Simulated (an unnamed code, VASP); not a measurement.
# Two plane-wave programs on Li2RuAuC6N6

```
Li Ru C Au N
1.0
     0.00000    5.47519    5.47519
     5.47519    0.00000    5.47519
     5.47519    5.47519    0.00000
Li Ru C Au N
2 1 6 1 6
Direct
  0.25000 0.25000 0.25000
  0.75000 0.75000 0.75000
  0.00000 0.00000 0.00000
  0.81665 0.18335 0.18335
  0.18335 0.81665 0.18335
  0.18335 0.18335 0.81665
  0.18335 0.81665 0.81665
  0.81665 0.18335 0.81665
  0.81665 0.81665 0.18335
  0.50000 0.50000 0.50000
  0.70928 0.29072 0.29072
  0.29072 0.70928 0.29072
  0.29072 0.29072 0.70928
  0.29072 0.70928 0.70928
  0.70928 0.29072 0.70928
  0.70928 0.70928 0.29072
```

Alike in both runs: functional PBE; k mesh 4 × 4 × 4; occupations gaussian, width 0.1 eV; collinear spin.

The unnamed code relaxed the structure, and its values are those at the end. VASP's run is a single point on that final structure, the one shown.

```csv
,VASP,unnamed code
version,VASP 6.6.1,unnamed code
potentials or method,"VASP PAW PBE potentials, release 64 (Li_sv, Ru_pv, C, Au, N)","scalar-relativistic, plane waves, PAW"
plane-wave cutoff (eV),520,420
valence electrons in the cell,85,95
```

|  | VASP | unnamed code | unnamed code less VASP |
| --- | --- | --- | --- |
| gap on the k mesh at the Fermi level (eV) | none | none | - |
| rms of the force components (eV/Å) | 0.185 | 0.002 | -0.1829 |
| net moment per atom (μB) | 0.06 | 0.06 | 0.000 |
| size of the moment on the site where the two differ most (μB) | 0.61 | 0.57 | -0.037 |

Site moments also hang on the region over which each program counts them. A gap of «none» marks a metal or a gap that the smearing closes. One of these differences is far larger than is usual between the two programs; its cause wasn't traced. VASP's potentials hold 85 valence electrons a cell and the unnamed code's 95, so a difference there can come from the potentials and not from the codes.

Neither program's run includes spin-orbit coupling. Noted on VASP's run: the cutoff is under 1.25 times that of the potentials, so the pressure is a little rough; the standard files for N, O and F lose accuracy on very short bonds.

Cost of the runs:

- unnamed code: 123 s of wall time on 1 thread of an AMD EPYC 7R13 (Zen 3), started by `dft run input.yaml --threads 1 --pin off --max-ram 2560MiB --backend cpu --events-out ev --progress --plain --runs-dir out`.

Each run was timed once on a host shared with other jobs, which can slow it. The unnamed code's time covers its whole relaxation, of 7 steps. The unnamed code was a development build. These times show the scale of the cost.
